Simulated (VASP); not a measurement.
## MoS2: relaxation of cell and atoms with PBEsol+U

System: MoS2, a slab with vacuum.

```
Mo S
1.0
     3.18454    0.00000    0.00000
    -1.59227    2.75789    0.00000
     0.00000    0.00000   21.67053
Mo S
2 4
Cartesian
  0.0000 1.8386 18.4451
  1.5923 0.9193 3.2254
  1.5923 0.9193 16.8949
  0.0000 1.8386 1.6741
  1.5923 0.9193 19.9965
  0.0000 1.8386 4.7756
```

```json
{"Program": "VASP 6.6.1", "Task": "relaxation of cell and atoms", "Functional": "PBEsol", "Potentials or basis": "VASP PAW PBE potentials, release 64 (Mo_sv, S)", "Cutoff": "600 eV", "k mesh": "10 × 10 × 2", "Occupations": "fermi-dirac, width 0.05 eV", "Spin": "no spin polarisation", "Hubbard terms": "Mo d U = 8.0 eV", "Dipole correction": "no", "Further INCAR settings": "ALGO = Normal; EDIFF = 1e-07; IBRION = 2; EDIFFG = -0.01; NSW = 60; ISIF = 3"}
```

The relaxed cell is a = 3.182 Å, b = 3.182 Å, c = 21.270 Å, α = 90.00°, β = 90.00°, γ = 120.00°. The space group after relaxing (to 0.1 Å) is P-3m1 (No. 164), the energy gained by relaxing is 4.4 meV/atom and the ionic steps are 23. The largest force after relaxing is 0.010 eV/Å and the band gap on the k mesh is 1.37 eV (least direct gap 1.59 eV).

Forces on the atoms (eV/Å):
```
Mo   0.000  0.000  0.005
Mo   0.000  0.000 -0.005
S    0.000  0.000 -0.010
S    0.000  0.000 -0.001
S    0.000  0.000  0.001
S    0.000  0.000  0.010
```

Step by step:
| step | energy change (eV) | largest force (eV/Å) | pressure (GPa) | volume (Å³) |
| --- | --- | --- | --- | --- |
| 1 | 0.0000 | 0.4874 | 1.29 | 190.32 |
| 2 | 0.0471 | 0.7056 | -2.75 | 197.41 |
| 3 | -0.0213 | 0.0460 | -0.25 | 192.82 |
| 4 | -0.0213 | 0.0544 | -0.22 | 192.77 |
| 5 | -0.0231 | 0.0267 | -0.02 | 191.86 |
| 6 | -0.0231 | 0.0254 | -0.01 | 191.82 |
| 7 | -0.0232 | 0.0213 | -0.02 | 191.76 |
| 8 | -0.0234 | 0.0099 | -0.07 | 191.56 |
| 9 | -0.0238 | 0.0418 | -0.17 | 191.16 |
| 10 | -0.0239 | 0.1044 | -0.36 | 190.36 |
| 11 | -0.0240 | 0.0791 | -0.28 | 190.68 |
| 12 | -0.0240 | 0.0790 | -0.28 | 190.67 |
| 13 | -0.0240 | 0.0789 | -0.28 | 190.63 |
| 14 | -0.0241 | 0.0781 | -0.27 | 190.56 |
| 15 | -0.0243 | 0.0769 | -0.27 | 190.40 |
| 16 | -0.0245 | 0.0744 | -0.25 | 190.09 |
| 17 | -0.0251 | 0.0692 | -0.22 | 189.48 |
| 18 | -0.0260 | 0.0577 | -0.16 | 188.25 |
| 19 | -0.0265 | 0.0303 | -0.01 | 185.78 |
| 20 | -0.0266 | 0.0364 | -0.04 | 186.35 |
| 21 | -0.0266 | 0.0355 | -0.04 | 186.26 |
| 22 | -0.0266 | 0.0184 | -0.01 | 186.35 |
| 23 | -0.0267 | 0.0095 | 0.04 | 186.50 |

Final structure:
```yaml
crystal:
  lattice:
    - [3.18189, 0.00000, 0.00000]
    - [-1.59094, 2.75560, 0.00000]
    - [0.00000, 0.00000, 21.26999]
  atoms:
    - { symbol: Mo, position: [0.33333, 0.66667, 0.85200] }
    - { symbol: Mo, position: [0.66667, 0.33333, 0.14800] }
    - { symbol: S, position: [0.66667, 0.33333, 0.77791] }
    - { symbol: S, position: [0.33333, 0.66667, 0.07382] }
    - { symbol: S, position: [0.66667, 0.33333, 0.92618] }
    - { symbol: S, position: [0.33333, 0.66667, 0.22209] }
```

Levels at points of the mesh, in eV from the valence-band top:
```
           k point  band 23  band 24  band 25  band 26  band 27  band 28  band 29  band 30
(0.00, 0.00, 0.00)    -1.44    -1.44    -0.60     0.00     2.65     2.65     2.67     2.67
(0.50, 0.00, 0.00)    -1.24    -1.16    -1.06    -1.01     2.23     2.25     2.38     2.49
(0.00, 0.00, 0.50)    -1.44    -1.44    -0.60     0.00     2.65     2.65     2.67     2.67
(0.50, 0.00, 0.50)    -1.24    -1.16    -1.06    -1.01     2.23     2.25     2.38     2.49
```

Eigenvalues of the final occupation matrices:
| site | spin | trace | eigenvalues |
| --- | --- | --- | --- |
| site 1 d | 1 | 1.89 | 0.35 0.35 0.37 0.37 0.44 |
| site 1 d | 2 | 1.89 | 0.35 0.35 0.37 0.37 0.44 |
| site 2 d | 1 | 1.89 | 0.35 0.35 0.37 0.37 0.44 |
| site 2 d | 2 | 1.89 | 0.35 0.35 0.37 0.37 0.44 |

It took 110 min on 1 thread of Oxide Virtual Turin-like Processor (shared host), peak memory 0.48 GiB.

Caveat: there is no dipole correction, which matters where the two faces differ; the relaxation moved the vacuum too, so the length across it says nothing of the material; the PAW data sets were made with another functional, which shifts forces and pressure a little.
